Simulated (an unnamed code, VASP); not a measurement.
# Two plane-wave programs on Ca2H3

Contents of INCAR:

```
PREC = Accurate
ENCUT = 600
EDIFF = 1E-7
ISMEAR = 0
SIGMA = 0.1
LREAL = False
LASPH = True
NELM = 80
ALGO = Normal
ISIF = 3
LWAVE = False
LCHARG = False
GGA = PE
IBRION = 2
NSW = 100
EDIFFG = -0.015
```

KPOINTS

```
regular mesh
0
Gamma
  6 6 4
```

The input POSCAR:

```
Ca2H3
1.0
    3.7417576388      0.0279518614     -0.0728584137
   -1.8466717974      3.2881816771      0.0656323401
   -0.1130859310      0.0523392728      5.8410302359
Ca H
2 3
Direct
    0.3284126108      0.7011724486      0.2716529651
    0.6208236124      0.3064009171      0.7443008192
    1.0518408316      0.0189863297     -0.0152399947
    0.3412792230      0.6726990955      0.6721433518
    0.6576437222      0.3007412092      0.3271428586
```

Input for the unnamed code:

```yaml
crystal:
  lattice:
    - [3.7417576388, 0.0279518614, -0.0728584137]
    - [-1.8466717974, 3.2881816771, 0.0656323401]
    - [-0.113085931, 0.0523392728, 5.8410302359]
  atoms:
    - { symbol: Ca, position: [0.3284126108, 0.7011724486, 0.2716529651] }
    - { symbol: Ca, position: [0.6208236124, 0.3064009171, 0.7443008192] }
    - { symbol: H, position: [1.0518408316, 0.0189863297, -0.0152399947] }
    - { symbol: H, position: [0.341279223, 0.6726990955, 0.6721433518] }
    - { symbol: H, position: [0.6576437222, 0.3007412092, 0.3271428586] }
basis:
  ecutwfc: 420
kpoints:
  mp_grid: { grid: [6, 6, 4] }
hamiltonian:
  xc: pbe
scf:
  occupations: { method: gaussian, width: 0.1 }
output:
  forces: true
  stress: true
  eigenvalues: true
relax:
  adjacent_minimum: "off"
  f_tol: 0.015
  max_steps: 120
  cell: { stress_tol: 0.15 }
```

Change from the starting cell: A-type sesquioxide type (P-3m1, No. 164); cell x1, atoms moved at random (sigma 0.1 Å) and cell strained at random (1.5 %), then relaxed without symmetry.

Alike in both runs: task relaxation of cell and atoms; functional PBE; k mesh 6 × 6 × 4; occupations gaussian, width 0.1 eV; no spin polarisation.

|  | VASP | unnamed code |
| --- | --- | --- |
| version | VASP 6.6.1 | unnamed code |
| potentials or method | VASP PAW PBE potentials, release 64 (Ca_sv, H) | scalar-relativistic, plane waves, PAW |
| plane-wave cutoff (eV) | 600 | 420 |
| valence electrons in the cell | 23 | 23 |

The unnamed code gave:

```
gap on the k mesh at the Fermi level, each at its own relaxed structure (eV)  : none
relaxed volume (Å³/atom)                                                      : 14.46
relaxed length of the cell vector where the two differ most in proportion (Å) : 5.837
```

Q: What did VASP give for the same quantities?

A: gap on the k mesh at the Fermi level, each at its own relaxed structure (eV): none; relaxed volume (Å³/atom): 14.52; relaxed length of the cell vector where the two differ most in proportion (Å): 5.866.

A gap of «none» marks a metal or a gap that the smearing closes.

Cost of the runs:

- unnamed code: 48 s of wall time on 1 thread of an Arm Neoverse V1, started by `dft run input.yaml --threads 1 --pin off --max-ram 2560MiB --backend cpu --events-out ev --progress --plain --runs-dir out`.

Each time is that of a single run on a host shared with other jobs, which can slow it. The unnamed code's time covers its whole relaxation, of 5 steps. The unnamed code was a development build.
